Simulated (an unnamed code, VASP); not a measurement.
Two plane-wave programs on Si3N4

Contents of INCAR:

```
SYSTEM = Si3N4
ALGO     = Normal         ! electronic algorithm
EDIFF    = 1E-6           ! SCF threshold, eV
EDIFFG   = -0.002         ! ionic threshold
ENCUT    = 520            ! plane-wave cutoff, eV
GGA      = PE             ! functional
IBRION   = 2              ! ionic algorithm
ISIF     = 2              ! what is computed and relaxed
ISMEAR   = 0              ! smearing method
LASPH    = .TRUE.         ! aspherical terms in the spheres
LCHARG   = .FALSE.        ! write CHGCAR
LREAL    = .FALSE.        ! projectors in reciprocal space
LWAVE    = .FALSE.        ! write WAVECAR
NELM     = 60             ! most SCF steps
NSW      = 80             ! ionic steps
PREC     = Accurate       ! precision mode
SIGMA    = 0.01           ! smearing width, eV
```

The input KPOINTS:

```
k-points
0
G
  3 3 7
  0 0 0
```

The input POSCAR:

```
Si3N4
1.0
    7.8607000000      0.0000000000      0.0000000000
   -3.9303500000      6.8075659000      0.0000000000
    0.0000000000      0.0000000000      2.9139000000
Si N
6 8
Direct
    0.7684770000      0.1745570000      0.2500000000
    0.5939200000      0.7684770000      0.7500000000
    0.8254430000      0.5939200000      0.2500000000
    0.2315230000      0.8254430000      0.7500000000
    0.4060800000      0.2315230000      0.2500000000
    0.1745570000      0.4060800000      0.7500000000
    0.0305000000      0.3302400000      0.2500000000
    0.7002600000      0.0305000000      0.7500000000
    0.6697600000      0.7002600000      0.2500000000
    0.9695000000      0.6697600000      0.7500000000
    0.2997400000      0.9695000000      0.2500000000
    0.3302400000      0.2997400000      0.7500000000
    0.6666666667      0.3333333333      0.2500000000
    0.3333333333      0.6666666667      0.7500000000
```

Input for the unnamed code:

```yaml
crystal:
  lattice:
    - [7.8607, 0.0, 0.0]
    - [-3.93035, 6.8075659, 0.0]
    - [0.0, 0.0, 2.9139]
  atoms:
    - { symbol: Si, position: [0.768477, 0.174557, 0.25] }
    - { symbol: Si, position: [0.59392, 0.768477, 0.75] }
    - { symbol: Si, position: [0.825443, 0.59392, 0.25] }
    - { symbol: Si, position: [0.231523, 0.825443, 0.75] }
    - { symbol: Si, position: [0.40608, 0.231523, 0.25] }
    - { symbol: Si, position: [0.174557, 0.40608, 0.75] }
    - { symbol: "N", position: [0.0305, 0.33024, 0.25] }
    - { symbol: "N", position: [0.70026, 0.0305, 0.75] }
    - { symbol: "N", position: [0.66976, 0.70026, 0.25] }
    - { symbol: "N", position: [0.9695, 0.66976, 0.75] }
    - { symbol: "N", position: [0.29974, 0.9695, 0.25] }
    - { symbol: "N", position: [0.33024, 0.29974, 0.75] }
    - { symbol: "N", position: [0.6666666667, 0.3333333333, 0.25] }
    - { symbol: "N", position: [0.3333333333, 0.6666666667, 0.75] }
scf:
  occupations: { method: fixed }
output:
  forces: true
  stress: true
  eigenvalues: true
kpoints:
  mp_grid: { grid: [3, 3, 7] }
hamiltonian:
  xc: pbe
relax:
  f_tol: 0.002
  max_steps: 60
```

Alike in both runs: task relaxation of the atoms; functional PBE; k mesh 3 × 3 × 7; no spin polarisation.

|  | VASP | unnamed code |
| --- | --- | --- |
| version | VASP 6.6.1 | unnamed code |
| potentials or method | VASP PAW PBE potentials, release 64 (Si, N) | scalar-relativistic, plane waves, PAW |
| plane-wave cutoff (eV) | 520 | 420 |
| occupations | gaussian, width 0.01 eV | fixed |
| valence electrons in the cell | 64 | 64 |

The unnamed code gave:

* gap on the k mesh at the Fermi level, each at its own relaxed structure (eV): 4.16

**Question.** Estimate VASP's values.

**Answer.** gap on the k mesh at the Fermi level, each at its own relaxed structure (eV): 4.17.

The unnamed code's warnings: stress scf threshold loose.

Run times:

|  | unnamed code | VASP |
| --- | --- | --- |
| wall time | 10 s | not given |
| run on | 4 threads | 1 core |
| processor | Arm Neoverse V1 | Intel Xeon 6975P-C (Granite Rapids) |
| launch command | `dft run input.yaml --threads 4 --pin off --max-ram 16384MiB --backend cpu --events-out ev --progress --plain --runs-dir out` | `mpirun -np 1 vasp_std > vasp.out` |

Each run was timed once on a shared host, so it is rough. The unnamed code's time covers its whole relaxation, of 5 steps. The unnamed code was a development build. These times show the scale of the cost.
